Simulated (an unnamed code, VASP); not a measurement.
## CsBr in VASP and in the unnamed code

```
CELL_PARAMETERS angstrom
4.35427 0.00000 0.00000
0.00000 4.35427 0.00000
0.00000 0.00000 4.35427
ATOMIC_POSITIONS crystal
Cs 0.00000 0.00000 0.00000
Br 0.50000 0.50000 0.50000
```

Change from the starting cell: volume scaled by 1.02.

Alike in both runs: task single point; functional PBEsol; k mesh 6 × 6 × 6; occupations fermi-dirac, width 0.05 eV; no spin polarisation.

|  | VASP | unnamed code |
| --- | --- | --- |
| version | VASP 6.6.1 | unnamed code |
| potentials or method | VASP PAW PBE potentials, release 64 (Cs_sv, Br), cutoff 500 eV | all-electron LAPW, scalar-relativistic |

The unnamed code gave:

| Item | Value |
| --- | --- |
| gap on the k mesh at the Fermi level (eV) | 4.16 |
| least direct gap on the mesh (eV) | 4.18 |
| pressure (GPa) | -1.0 |

Task: Which values does VASP return?

Result: gap on the k mesh at the Fermi level (eV): 4.15; least direct gap on the mesh (eV): 4.17; pressure (GPa): -1.0.

VASP's potentials were made for PBE, not for PBEsol. The unnamed code ran all-electron here, and VASP with PAW potentials.

Spin-orbit coupling is off throughout.

How long it took:

|  | VASP | unnamed code |
| --- | --- | --- |
| wall time | not given | 8.6 s |
| run on | 1 core | 1 thread |
| processor | Intel Xeon 6975P-C (Granite Rapids) | Arm Neoverse N1 |
| launch command | `mpirun -np 1 vasp_std > vasp.out` | `dft run input.yaml --threads 1 --pin off --max-ram 3072MiB --backend cpu --events-out ev --progress --plain --runs-dir out` |

Each run was timed once on a host shared with other jobs, which can slow it. A time includes anything else that the run computed. The unnamed code was a development build. These times show the scale of the cost.
